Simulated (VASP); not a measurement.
Crystal: Tb4S.

```
Tb S
1.0
     4.97409    0.00000    0.00000
     0.00000    4.97409    0.00000
     0.00000    0.00000    4.97409
Tb S
4 1
Direct
  0.50000 0.00000 0.00000
  0.00000 0.50000 0.00000
  0.00000 0.00000 0.50000
  0.50000 0.50000 0.50000
  0.00000 0.00000 0.00000
```

The cell was generated, and may not be a known phase.

* Program: VASP 6.6.1
* Task: relaxation of cell and atoms
* Functional: PBE
* Potentials or basis: VASP PAW PBE potentials, release 64 (Tb_3, S), 4f in core
* Cutoff: 500 eV
* k mesh: 4 × 4 × 4
* Occupations: gaussian, width 0.1 eV
* Spin: no spin polarisation

At the start: pressure 17.2 GPa; volume 24.61 Å³/atom.

**Question.** Where does the relaxation end?

**Answer.** Over 3 steps the energy falls by 252.8 meV/atom and the volume is 30.26 Å³/atom (+22.9 %); space group Pm-3m (No. 221, to 0.1 Å) before and after.

Step by step:
```
step  energy change (eV)  largest force (eV/Å)  pressure (GPa)  volume (Å³)
   1              0.0000                0.0000           17.16       123.07
   2             -0.6999                0.0000           -6.31       176.24
   3             -1.2641                0.0000           -0.09       151.31
```

Final structure:
```xyz
5
Lattice="5.3287 0.0000 0.0000 0.0000 5.3287 0.0000 0.0000 0.0000 5.3287" Properties=species:S:1:pos:R:3 pbc="T T T"
Tb    2.6644    0.0000    0.0000
Tb    0.0000    2.6644    0.0000
Tb    0.0000    0.0000    2.6644
Tb    2.6644    2.6644    2.6644
S     0.0000    0.0000    0.0000
```

Caveat: the volume moved by over 15 % at a fixed basis, so the end points are rough; the run has no spin polarisation.

Time and hardware: the PBE cell relaxation behind this (5 atoms in its input) took 36 s (wall time) on one MPI rank of Intel Xeon 6975P-C (Granite Rapids). The command was `mpirun -np 1 vasp_std > vasp.out`. The host was shared, so the time is rough.
